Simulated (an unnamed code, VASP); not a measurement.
In: VASP beside the unnamed code

INCAR

```
SYSTEM = In
PREC     = Accurate       ! precision mode
ENCUT    = 520            ! plane-wave cutoff, eV
EDIFF    = 1E-6           ! SCF threshold, eV
ISMEAR   = -1             ! smearing method
SIGMA    = 0.05           ! smearing width, eV
LREAL    = .False.        ! projectors in reciprocal space
LASPH    = .True.         ! aspherical terms in the spheres
NELM     = 80             ! most SCF steps
ALGO     = Normal         ! electronic algorithm
ISIF     = 2              ! what is computed and relaxed
LWAVE    = .False.        ! write WAVECAR
LCHARG   = .False.        ! write CHGCAR
GGA      = PE             ! functional
NBANDS   = 20             ! bands
```

Contents of KPOINTS:

```
regular mesh
0
Gamma
  13 13 13
  0 0 0
```

Contents of POSCAR:

```
In
1.0
   -3.0032701458      3.0032701458      1.5945810119
    3.0032701458     -3.0032701458      1.5945810119
    3.0032701458      3.0032701458     -1.5945810119
In
2
Direct
   -0.3750000000     -0.1250000000     -0.2500000000
    0.3750000000      0.1250000000      0.2500000000
```

Input for the unnamed code:

```yaml
crystal:
  lattice:
    - [-3.0032701458, 3.0032701458, 1.5945810119]
    - [3.0032701458, -3.0032701458, 1.5945810119]
    - [3.0032701458, 3.0032701458, -1.5945810119]
  atoms:
    - { symbol: In, position: [-0.375, -0.125, -0.25] }
    - { symbol: In, position: [0.375, 0.125, 0.25] }
kpoints:
  mp_grid: { grid: [13, 13, 13] }
  band_path:
    path:
      - [0.0, 0.0, 0.0]
      - [0.0, 0.0, 0.5]
      - [-0.5, 0.5, 0.5]
      - [0.0, 0.0, 0.0]
      - [0.3204765096, 0.3204765096, -0.3204765096]
      - [-0.3204765096, 0.6795234904, 0.3204765096]
      - [-0.5, 0.5, 0.5]
      - [0.0, 0.0, 0.5]
      - [0.25, 0.25, 0.25]
    npoints: 8
scf:
  occupations: { method: fermi_dirac, width: 0.05 }
hamiltonian:
  xc: pbe
  pseudopotentials: { kind: paw }
output:
  forces: true
  stress: true
  eigenvalues: true
  populations: true
  dos: { projected: true, de: 0.2, e_range: [-14, 8] }
  write_density: true
  write_potential: true
  elf: true
  volumetric_format: npy
```

Change from the starting cell: volume scaled by 1, PAW files.

Alike in both runs: task single point; functional PBE; k mesh 13 × 13 × 13; occupations fermi-dirac, width 0.05 eV; no spin polarisation.

```csv
,VASP,unnamed code
version,VASP 6.6.1,unnamed code
potentials or method,"VASP PAW PBE potentials, release 64 (In_d)","PAW with the unnamed code's default frozen-core files, scalar-relativistic"
plane-wave cutoff (eV),520,420
valence electrons in the cell,26,26
```

|  | VASP | unnamed code | unnamed code less VASP |
| --- | --- | --- | --- |
| pressure (GPa) | 0.0 | 0.0 | +0.04 |

Time and hardware:

- unnamed code: 16 s of wall time on 1 thread of an Arm Neoverse V1, started by `dft run input.yaml --threads 1 --pin off --max-ram 2048MiB --backend cpu --events-out ev --progress --plain --runs-dir out`.

Each time is that of a single run on a host shared with other jobs, which can slow it. A time includes anything else that the run computed. The unnamed code was a development build.
